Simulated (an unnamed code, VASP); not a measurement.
**InGa2As3: VASP beside the unnamed code**

```xyz
6
Lattice="-2.0506 6.1617 2.9138 2.0506 -6.1617 2.9138 2.0506 6.1617 -2.9138" Properties=species:S:1:pos:R:3 pbc="T T T"
Ga    2.0506    2.0830    2.9167
Ga    0.0000    4.0787    0.0030
As    0.0000    2.1552    1.5305
As    2.0506    4.0065   -1.3832
As    0.0000    6.1617    1.3000
In    0.0000    0.0000    0.0037
```

Alike in both runs: task single point; functional PBE; k mesh 8 × 8 × 8; occupations fermi-dirac, width 0.02 eV; no spin polarisation.

|  | VASP | unnamed code |
| --- | --- | --- |
| version | VASP 6.6.1 | unnamed code |
| potentials or method | VASP PAW PBE potentials, release 64 (Ga_d, As, In_d) | plane waves, PAW |
| plane-wave cutoff (eV) | 520 | 420 |
| valence electrons in the cell | 54 | 84 |

The unnamed code gave:

```
pressure (GPa)                     : 2.5
rms of the force components (eV/Å) : 0.012
```

Problem. Which values does VASP return?

Solution. Pressure (GPa): 2.6; rms of the force components (eV/Å): 0.013.

VASP's potentials hold 54 valence electrons a cell and the unnamed code's 84, so a difference there can come from the potentials and not from the codes.

Cost of the runs:

|  | VASP | unnamed code |
| --- | --- | --- |
| wall time | not given | 77 s |
| run on | 1 core | 2 threads |
| processor | virtual AMD Turin | Arm Neoverse N1 |
| launch command | `mpirun -np 1 vasp_std > vasp.out` | `dft run input.yaml --threads 2 --pin off --max-ram 3686MiB --backend cpu --events-out ev --progress --plain --runs-dir out` |

Each time is that of a single run on a host shared with other jobs, which can slow it. A run may also have computed things that aren't shown. The unnamed code was a development build.
